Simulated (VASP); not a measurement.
## Zr: relaxation of cell and atoms with LDA

Crystal: Zr.

```
Zr
1.0
     3.15394    0.00000    0.00000
    -1.57697    2.73139    0.00000
     0.00000    0.00000    5.06210
Zr
2
Cartesian
  0.0000 1.8209 1.2655
  1.5770 0.9105 3.7966
```

```
Program                : VASP 6.6.1
Task                   : relaxation of cell and atoms
Functional             : LDA
Potentials or basis    : VASP PAW LDA potentials, release 64 (Zr_sv)
Cutoff                 : 600 eV
k mesh                 : 12 × 12 × 8
Occupations            : fermi-dirac, width 0.15 eV
Spin                   : no spin polarisation
Dipole correction      : no
Further INCAR settings : ALGO = Fast; EDIFF = 1e-06; IBRION = 2; EDIFFG = -0.001; NSW = 80; ISIF = 3
```

```
Relaxed volume                        : 21.84 Å³/atom
Relaxed cell                          : a = 3.142 Å, b = 3.142 Å, c = 5.108 Å, α = 90.00°, β = 90.00°, γ = 120.00°
Space group after relaxing (to 0.1 Å) : P6_3/mmc (No. 194)
Energy gained by relaxing             : 0.7 meV/atom
Ionic steps                           : 20
Pressure after relaxing               : 0.0 GPa
Band gap on the k mesh                : zero (bands 12 and 13 overlap by 1.14 eV)
```

Step by step:
| step | energy change (eV) | largest force (eV/Å) | pressure (GPa) | volume (Å³) |
| --- | --- | --- | --- | --- |
| 1 | 0.0000 | 0.0000 | 0.36 | 43.61 |
| 2 | -0.0007 | 0.0000 | -0.46 | 43.92 |
| 3 | -0.0008 | 0.0000 | -0.35 | 43.85 |
| 4 | -0.0013 | 0.0000 | -0.08 | 43.71 |
| 5 | -0.0013 | 0.0000 | -0.03 | 43.69 |
| 6 | -0.0013 | 0.0000 | -0.01 | 43.69 |
| 7 | -0.0013 | 0.0000 | -0.02 | 43.70 |
| 8 | -0.0013 | 0.0000 | -0.04 | 43.70 |
| 9 | -0.0013 | 0.0000 | 0.02 | 43.68 |
| 10 | -0.0013 | 0.0000 | 0.03 | 43.69 |
| 11 | -0.0013 | 0.0000 | -0.03 | 43.70 |
| 12 | -0.0013 | 0.0000 | -0.05 | 43.69 |
| 13 | -0.0013 | 0.0000 | -0.05 | 43.69 |
| 14 | -0.0013 | 0.0000 | -0.04 | 43.69 |
| 15 | -0.0013 | 0.0000 | -0.03 | 43.69 |
| 16 | -0.0013 | 0.0000 | -0.03 | 43.69 |
| 17 | -0.0013 | 0.0000 | 0.02 | 43.67 |
| 18 | -0.0013 | 0.0000 | 0.00 | 43.68 |
| 19 | -0.0013 | 0.0000 | 0.01 | 43.68 |
| 20 | -0.0013 | 0.0000 | 0.00 | 43.68 |

Final structure:
```xyz
2
Lattice="3.1424 0.0000 0.0000 -1.5712 2.7214 0.0000 0.0000 0.0000 5.1082" Properties=species:S:1:pos:R:3 pbc="T T T"
Zr    0.0000    1.8143    1.2771
Zr    1.5712    0.9071    3.8312
```

Levels at points of the mesh, in eV from the Fermi level:
| k point | band 9 | band 10 | band 11 | band 12 | band 13 | band 14 | band 15 | band 16 |
| --- | --- | --- | --- | --- | --- | --- | --- | --- |
| (0.00, 0.00, 0.00) | -5.67 | -3.15 | 0.90 | 0.94 | 0.94 | 1.42 | 1.64 | 1.64 |
| (0.50, 0.00, 0.00) | -2.74 | -2.53 | -2.30 | 0.13 | 0.68 | 0.80 | 1.53 | 5.46 |
| (0.00, 0.00, 0.50) | -3.93 | -3.93 | 0.02 | 0.02 | 0.87 | 0.87 | 0.87 | 0.87 |
| (0.50, 0.00, 0.50) | -3.00 | -3.00 | -1.19 | -1.19 | 2.02 | 2.02 | 2.46 | 2.46 |

Run time: 4.8 min on 1 thread of Intel(R) Xeon(R) 6975P-C (Granite Rapids) (shared host), peak memory 0.21 GiB.
